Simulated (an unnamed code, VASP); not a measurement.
# Zr3Si2 in VASP and in the unnamed code

```xyz
5
Lattice="4.6730 0.0000 0.0000 -2.3365 4.0469 0.0000 0.0000 0.0000 5.5155" Properties=species:S:1:pos:R:3 pbc="T T T"
Zr    2.3365    1.3490    3.9149
Zr    0.0000    2.6980    1.6006
Zr    0.0000    0.0000    0.0000
Si    2.3365    1.3490    1.2083
Si    0.0000    2.6980    4.3073
```

Change from the starting cell: species swapped into the In2Au3 type (P-3m1, No. 164).

Alike in both runs: functional PBE; k mesh 12 × 12 × 8; occupations gaussian, width 0.1 eV; no spin polarisation.

The unnamed code relaxed the structure, and its values are those at the end. VASP's run is a single point on that final structure, the one shown.

```csv
,VASP,unnamed code
version,VASP 6.6.1,unnamed code
potentials or method,"VASP PAW PBE potentials, release 64 (Zr_sv, Si), cutoff 520 eV","scalar-relativistic, plane waves, PAW"
valence electrons in the cell,44,44
```

```tsv
	VASP	unnamed code	unnamed code less VASP
gap on the k mesh at the Fermi level (eV)	none	none	-
pressure (GPa)	0.0	0.0	-0.04
```

A gap of «none» marks a metal or a gap that the smearing closes. With one functional, cell and mesh, what is left measures potentials, basis and numerics.

Run times:

- unnamed code: 240 s of wall time on 1 thread of an Intel Xeon at 2.5 GHz (Skylake/Cascade Lake), started by `dft run input.yaml --threads 1 --pin off --max-ram 2560MiB --backend cpu --events-out ev --progress --plain --runs-dir out`.

Each time is that of a single run on a host shared with other jobs, which can slow it. The unnamed code's time covers its whole relaxation, of 5 steps. The unnamed code was a development build.
